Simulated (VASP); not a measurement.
# Hf (P6_3/mmc) in VASP: a series of runs, part 2 of 2

VASP 6.6.1. The steps go on from the part before.

### Step 3. Single point, PBEsol (strained)

Input file INCAR:

```
SYSTEM = Hf
PREC = Accurate
ENCUT = 500
EDIFF = 1E-6
ISMEAR = 0
SIGMA = 0.1
LREAL = .False.
LASPH = .True.
NELM = 120
ALGO = Normal
ISIF = 2
LWAVE = .False.
LCHARG = .False.
GGA = PS
NBANDS = 17
GGA_COMPAT = .False.
```

Input file KPOINTS:

```
Automatic mesh
0
Gamma
  12 12 8
  0 0 0
```

Input file POSCAR:

```
Hf
1.0
    3.3407417597      0.0000000000      0.0000000000
   -1.6703708799      2.8931672314      0.0000000000
    0.0000000000      0.0000000000      4.8305024680
Hf
2
Direct
    0.3333333333      0.6666666667      0.2500000000
    0.6666666667      0.3333333333      0.7500000000
```

Potentials or basis: VASP PAW PBE potentials, release 64 (Hf_pv).

Started as:

```
$ cat potpaw_PBE.64/Hf_pv/POTCAR > POTCAR
$ mpirun -np 1 vasp_std > vasp.out
```

It took 40 s on 1 thread of Intel Xeon 8481C, shared host; peak memory 0.19 GiB.

Results (log left out):

```
Free energy            : -20.8330 eV
Pressure               : -7.5 GPa
Band gap on the k mesh : zero (bands 10 and 11 overlap by 1.20 eV)
```

Stress tensor (GPa, compression positive):
```
-10.52   0.00   0.00
  0.00 -10.52   0.00
  0.00   0.00  -1.50
```

Levels at points of the mesh, in eV from the Fermi level:
```tsv
k point	band 6	band 7	band 8	band 9	band 10	band 11	band 12	band 13	band 14	band 15
(0.00, 0.00, 0.00)	-30.30	-7.25	-3.41	0.93	0.93	1.29	1.85	1.85	1.93	1.93
(0.50, 0.00, 0.00)	-30.40	-3.43	-2.64	-1.96	-1.18	0.22	1.27	2.10	4.96	5.69
(0.00, 0.00, 0.50)	-30.46	-5.08	-5.08	0.57	0.57	0.62	0.62	0.62	0.62	4.65
(0.50, 0.00, 0.50)	-30.47	-3.29	-3.29	-0.71	-0.71	1.03	1.03	2.13	2.13	5.40
```

Caveat: the cell differs from its parent crystal (strained); the stress differs along the axes, from -11 to -1 GPa; the PAW data sets were made with another functional, which shifts forces and pressure a little; spin-orbit coupling is left out, which moves the levels of the heavy elements.

### Step 4. Single point, PBEsol

This run uses another cell than the first one, of 21.61 Å³/atom.

Input file INCAR:

```
SYSTEM = Hf
  PREC = Accurate
  ENCUT = 500
  EDIFF = 1E-6
  ISMEAR = 0
  SIGMA = 0.1
  LREAL = .False.
  LASPH = .True.
  NELM = 120
  ALGO = Normal
  ISIF = 2
  LWAVE = .False.
  LCHARG = .False.
  GGA = PS
  NBANDS = 17
  GGA_COMPAT = .False.
```

Input file KPOINTS:

```
Automatic mesh
0
Gamma
  12 12 7
  0 0 0
```

Input file POSCAR:

```
Hf
1.0
    3.1602689362      0.0000000000      0.0000000000
   -1.5801344681      2.7368731815      0.0000000000
    0.0000000000      0.0000000000      4.9962244833
Hf
2
Direct
    0.3333333333      0.6666666667      0.2500000000
    0.6666666667      0.3333333333      0.7500000000
```

Potentials or basis: VASP PAW PBE potentials, release 64 (Hf_pv).

Started as:

```
$ cat potpaw_PBE.64/Hf_pv/POTCAR > POTCAR
$ mpirun -np 1 vasp_std > vasp.out
```

OUTCAR:

```text
SYSTEM = Hf
   PREC = Accurate
   ENCUT = 500
   EDIFF = 1E-6
   ISMEAR = 0
   LREAL = .False.
   LASPH = .True.
   NELM = 120
   ISIF = 2
   GGA = PS

 ion  position               nearest neighbor table
   1  0.333  0.667  0.250-   2 3.09   2 3.09   2 3.09   2 3.09   2 3.09   2 3.09
   2  0.667  0.333  0.750-   1 3.09   1 3.09   1 3.09   1 3.09   1 3.09   1 3.09

  LATTYP: Found a hexagonal cell.
 ALAT       =     3.1602689362
 C/A-ratio  =     1.5809491484

  Lattice vectors:

[... 671 lines left out ...]

  FORCE on cell =-STRESS in cart. coord.  units (eV):
  Direction    XX          YY          ZZ          XY          YZ          ZX
  --------------------------------------------------------------------------------------
  -------------------------------------------------------------------------------------
  Total       -0.0786747     -0.0786747     -0.0843323      0.0000000     -0.0000000      0.0000000
  in kB       -2.9169250     -2.9169250     -3.1266814      0.0000000     -0.0000000      0.0000000
  external PRESSURE =      -2.9868438 kB  Pullay stress =       0.0000000 kB

 VOLUME and BASIS-vectors are now :
 -----------------------------------------------------------------------------
  energy-cutoff  :      500.00
  volume of cell :       43.21
      direct lattice vectors                 reciprocal lattice vectors
     3.160268936  0.000000000  0.000000000     0.316428766  0.182690233  0.000000000
    -1.580134468  2.736873182  0.000000000     0.000000000  0.365380467  0.000000000
     0.000000000  0.000000000  4.996224483     0.000000000  0.000000000  0.200151135

 POSITION                                       TOTAL-FORCE (eV/Angst)
 -----------------------------------------------------------------------------------
     -0.00000      1.82458      1.24906         0.000000      0.000000      0.000000
      1.58013      0.91229      3.74717        -0.000000      0.000000      0.000000
 -----------------------------------------------------------------------------------
    total drift:                               -0.000000      0.000000     -0.000000

  FREE ENERGIE OF THE ION-ELECTRON SYSTEM (eV)
  ---------------------------------------------------
  free  energy   TOTEN  =       -21.0089389011 eV

  energy  without entropy=      -21.0005834536  energy(sigma->0) =      -21.00476118
```

OSZICAR:

```text
N       E                     dE             d eps       ncg     rms          rms(c)
DAV:   1     0.490501815624E+02    0.49050E+02   -0.11174E+04  2600   0.109E+03
DAV:   2    -0.198873149910E+02   -0.68937E+02   -0.67233E+02  3343   0.248E+02
DAV:   3    -0.217503102266E+02   -0.18630E+01   -0.18439E+01  3222   0.272E+01
DAV:   4    -0.217653038267E+02   -0.14994E-01   -0.14984E-01  3375   0.292E+00
DAV:   5    -0.217654392705E+02   -0.13544E-03   -0.13542E-03  3217   0.248E-01    0.671E+01
DAV:   6    -0.212138787932E+02    0.55156E+00   -0.49010E-01  3009   0.442E+00    0.397E+01
DAV:   7    -0.210190917782E+02    0.19479E+00   -0.81131E-01  3110   0.547E+00    0.188E+00
DAV:   8    -0.210088400319E+02    0.10252E-01   -0.50225E-02  3020   0.147E+00    0.308E-01
DAV:   9    -0.210089477428E+02   -0.10771E-03   -0.11452E-03  3489   0.236E-01    0.185E-01
DAV:  10    -0.210089383154E+02    0.94274E-05   -0.51500E-05  3005   0.489E-02    0.213E-01
DAV:  11    -0.210089389011E+02   -0.58566E-06   -0.50947E-06  3231   0.152E-02
   1 F= -.21008939E+02 E0= -.21004761E+02  d E =-.835545E-02
```

Wall time 16 s (1 thread of Intel Xeon 8481C, shared host); peak memory 0.18 GiB.

Results:

| Property | Result |
| --- | --- |
| Free energy | -21.0089 eV |
| Pressure | -0.3 GPa |
| Band gap on the k mesh | zero (bands 10 and 11 overlap by 1.45 eV) |

Caveat: the PAW data sets were made with another functional, which shifts forces and pressure a little; spin-orbit coupling is left out, which moves the levels of the heavy elements.

### Step 5. Single point, LDA (strained)

Input file INCAR:

```
SYSTEM = Hf
  PREC = Accurate
  ENCUT = 500
  EDIFF = 1E-6
  ISMEAR = 0
  SIGMA = 0.1
  LREAL = .FALSE.
  LASPH = .TRUE.
  NELM = 120
  ALGO = Normal
  ISIF = 2
  LWAVE = .FALSE.
  LCHARG = .FALSE.
  GGA = CA
  NBANDS = 17
  GGA_COMPAT = .FALSE.
```

Input file KPOINTS:

```
Automatic mesh
0
G
  15 15 8
  0 0 0
```

Input file POSCAR:

```
Hf
1.0
    3.2498596207      0.0000000000      0.0000000000
   -1.6249298103      2.8144609902      0.0000000000
    0.0000000000      0.0000000000      5.1419112140
Hf
2
Direct
    0.3333333333      0.6666666667      0.2500000000
    0.6666666667      0.3333333333      0.7500000000
```

Potentials or basis: VASP PAW LDA potentials, release 64 (Hf_pv).

Started as:

```
$ cat potpaw_LDA.64/Hf_pv/POTCAR > POTCAR
$ mpirun -np 1 vasp_std > vasp.out
```

OUTCAR:

```text
SYSTEM = Hf
   PREC = Accurate
   ENCUT = 500
   EDIFF = 1E-6
   ISMEAR = 0
   LREAL = .FALSE.
   LASPH = .TRUE.
   NELM = 120
   ISIF = 2
   GGA = CA

 ion  position               nearest neighbor table
   1  0.333  0.667  0.250-   2 3.18   2 3.18   2 3.18   2 3.18   2 3.18   2 3.18
   2  0.667  0.333  0.750-   1 3.18   1 3.18   1 3.18   1 3.18   1 3.18   1 3.18

  LATTYP: Found a hexagonal cell.
 ALAT       =     3.2498596207
 C/A-ratio  =     1.5821948681

  Lattice vectors:

 A1 = (   3.2498596207,   0.0000000000,   0.0000000000)
 A2 = (  -1.6249298103,   2.8144609902,   0.0000000000)
 A3 = (   0.0000000000,   0.0000000000,   5.1419112140)

Analysis of symmetry for initial positions (statically):
=====================================================================
 Subroutine PRICEL returns:
 Original cell was already a primitive cell.

 Routine SETGRP: Setting up the symmetry group for a
 hexagonal supercell.

 Subroutine GETGRP returns: Found 24 space group operations
 (whereof 12 operations were pure point group operations)
 out of a pool of 24 trial point group operations.

The static configuration has the point symmetry D_3d.
[... 163 lines left out ...]

 E-fermi :   4.4501     XC(G=0): -11.2466

 val. band max:        4.4262563731   @ k =   0.2667   0.2000   0.5000
 cond. band min:       4.4534888084   @ k =   0.1333   0.0000   0.0000
 fundamental gap:      0.0272324353
 Fermi energy:         4.4500758259

 k-point     1 :       0.0000    0.0000    0.0000
  band No.  band energies     occupation
      1     -26.5411      2.00000
      2     -25.8951      2.00000
      3     -25.8951      2.00000
      4     -25.7925      2.00000
      5     -25.7833      2.00000
      6     -25.7833      2.00000
[... 457 lines left out ...]
      4     -26.1314      2.00000
      5     -26.0244      2.00000
      6     -25.9716      2.00000
[... 9 lines left out ...]
     16       9.9550      0.00000
     17      10.4205      0.00000

 [... further k-points ...]

------------------------ aborting loop because EDIFF is reached ----------------------------------------

  FORCE on cell =-STRESS in cart. coord.  units (eV):
  Direction    XX          YY          ZZ          XY          YZ          ZX
  --------------------------------------------------------------------------------------
  -------------------------------------------------------------------------------------
  Total       -3.4432091     -3.4432091     -3.5824678     -0.0000000     -0.0000000     -0.0000000
  in kB     -117.2977218   -117.2977218   -122.0417612     -0.0000000     -0.0000000     -0.0000000
  external PRESSURE =    -118.8790683 kB  Pullay stress =       0.0000000 kB

 VOLUME and BASIS-vectors are now :
 -----------------------------------------------------------------------------
  energy-cutoff  :      500.00
  volume of cell :       47.03
      direct lattice vectors                 reciprocal lattice vectors
     3.249859621  0.000000000  0.000000000     0.307705599  0.177653910  0.000000000
    -1.624929810  2.814460990  0.000000000     0.000000000  0.355307820  0.000000000
     0.000000000  0.000000000  5.141911214     0.000000000  0.000000000  0.194480215

 POSITION                                       TOTAL-FORCE (eV/Angst)
 -----------------------------------------------------------------------------------
     -0.00000      1.87631      1.28548         0.000000     -0.000000      0.000000
      1.62493      0.93815      3.85643        -0.000000      0.000000      0.000000
 -----------------------------------------------------------------------------------
    total drift:                               -0.000000      0.000000     -0.000000

  FREE ENERGIE OF THE ION-ELECTRON SYSTEM (eV)
  ---------------------------------------------------
  free  energy   TOTEN  =       -21.1778034446 eV

  energy  without entropy=      -21.1697918620  energy(sigma->0) =      -21.17379765
```

Run time: 61 s. Hardware: 1 thread of Intel Xeon 8481C, shared host; peak memory 0.2 GiB.

Results:

```yaml
Free_energy: -21.1778 eV
Pressure: -11.9 GPa
Band_gap_on_the_k_mesh: zero (bands 10 and 11 overlap by 1.52 eV)
```

Stress tensor (GPa, compression positive):
```
-11.73   0.00   0.00
  0.00 -11.73   0.00
  0.00   0.00 -12.20
```

Caveat: the cell differs from its parent crystal (strained); the cell stands under tension; spin-orbit coupling is left out, which moves the levels of the heavy elements.

### Step 6. The runs side by side

| level | potentials or basis | cell | k mesh | gap on the mesh (eV) | pressure (GPa) |
| --- | --- | --- | --- | --- | --- |
| PBEsol | VASP PAW PBE potentials, release 64 (Hf_pv) | a = 3.231, b = 3.231, c = 5.264 Å, angles 90.0, 90.0, 120.0°, 2 atoms | 15 × 15 × 8 | none | -9.7 |
| PBEsol | VASP PAW PBE potentials, release 64 (Hf_pv) | a = 3.341, b = 3.341, c = 4.831 Å, angles 90.0, 90.0, 120.0°, 2 atoms | 12 × 12 × 8 | none | -7.5 |
| PBEsol | VASP PAW PBE potentials, release 64 (Hf_pv) | a = 3.160, b = 3.160, c = 4.996 Å, angles 90.0, 90.0, 120.0°, 2 atoms | 12 × 12 × 7 | none | -0.3 |
| LDA | VASP PAW LDA potentials, release 64 (Hf_pv) | a = 3.250, b = 3.250, c = 5.142 Å, angles 90.0, 90.0, 120.0°, 2 atoms | 15 × 15 × 8 | none | -11.9 |

Alike in all rows: task single point; no spin polarisation; cutoff (eV) 500; smearing gaussian 0.1 eV.

Caveats: spin-orbit coupling is left out, which moves the levels of the heavy elements; the PAW data sets were made with another functional, which shifts forces and pressure a little (at least some runs); the cell stands under tension (at least some runs); the stress differs along the axes, from -11 to -1 GPa (at least some runs).

Absolute energies hang on the potentials; compare differences alone.

The gap in the log of VASP goes by the Fermi energy; the results here count the filled bands.